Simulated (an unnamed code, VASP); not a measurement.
**Two plane-wave programs on W**

POSCAR

```
W
1.0
    2.7193295903      0.0000000000      0.0000000000
   -1.3596647952      2.3550085065      0.0000000000
    0.0000000000      0.0000000000      4.8885270056
W
2
Direct
    0.3333333333      0.6666666667      0.2500000000
    0.6666666667      0.3333333333      0.7500000000
```

Contents of INCAR.step1:

```
SYSTEM = W
ALGO = Normal ; EDIFF = 1E-4
ENCUT = 520 ; GGA = PE
ISMEAR = -1 ; LASPH = .TRUE.
LCHARG = .FALSE. ; LREAL = .FALSE.
LWAVE = .TRUE. ; NBANDS = 21
NELM = 60 ; PREC = Accurate
SIGMA = 0.1
```

Contents of INCAR.step2:

```
SYSTEM = W
ALGO = Normal ; EDIFF = 1E-7
ENCUT = 520 ; ISIF = 2
ISMEAR = -1 ; ISTART = 1
LASPH = .TRUE. ; LCHARG = .TRUE.
LELF = .TRUE. ; LMIXTAU = .TRUE.
LREAL = .FALSE. ; LVHAR = .TRUE.
LWAVE = .FALSE. ; METAGGA = R2SCAN
NBANDS = 21 ; NELM = 60
PREC = Accurate ; SIGMA = 0.1
```

Contents of KPOINTS:

```
k-points
0
G
  15 15 7
  0 0 0
```

Input for the unnamed code:

```yaml
crystal:
  lattice:
    - [2.7193295903, 0.0, 0.0]
    - [-1.3596647952, 2.3550085065, 0.0]
    - [0.0, 0.0, 4.8885270056]
  atoms:
    - { symbol: W, position: [0.3333333333, 0.6666666667, 0.25] }
    - { symbol: W, position: [0.6666666667, 0.3333333333, 0.75] }
hamiltonian:
  xc: r2scan
  pseudopotentials:
    kind: paw
    paw:
      W: "pseudopotentials/W.paw"
basis:
  ecutwfc: 500
  fft_grid_basis: typed
kpoints:
  mp_grid: { grid: [15, 15, 7], shift: [0, 0, 0] }
magnetization:
  spin_polarized: false
scf:
  occupations: { method: fermi_dirac, width: 0.1 }
  lower_state_search: "off"
output:
  stress: true
```

Alike in both runs: task single point; functional r2SCAN; k mesh 15 × 15 × 7; occupations fermi-dirac, width 0.1 eV; no spin polarisation.

```csv
,VASP,unnamed code
version,VASP 6.6.1,unnamed code
potentials or method,"VASP PAW PBE potentials, release 64 (W_sv)","plane waves (500 eV) with PAW, scalar-relativistic"
plane-wave cutoff (eV),520,500
valence electrons in the cell,28,28
```

|  | VASP | unnamed code | unnamed code less VASP |
| --- | --- | --- | --- |
| pressure (GPa) | 14.5 | 13.1 | -1.41 |
| traceless stress, the component that is largest in VASP (GPa) | -2.26 | -2.18 | +0.080 |

VASP's potentials were made for PBE, not for r2SCAN. The functional is the same, so the differences come from potentials, cutoffs and numerics.

Neither program's run includes spin-orbit coupling.

How long it took:

- unnamed code: 9.8 s of wall time on 1 thread of an Intel Xeon Platinum 8259CL (Skylake/Cascade Lake), started by `dft run input.yaml --threads 1 --pin off --max-ram 3584MiB --backend cpu --events-out ev --progress --plain --runs-dir out`.

Each time is that of a single run on a shared host, so it is rough. A run may also have computed things that aren't shown. The unnamed code was a development build. These times show the scale of the cost.
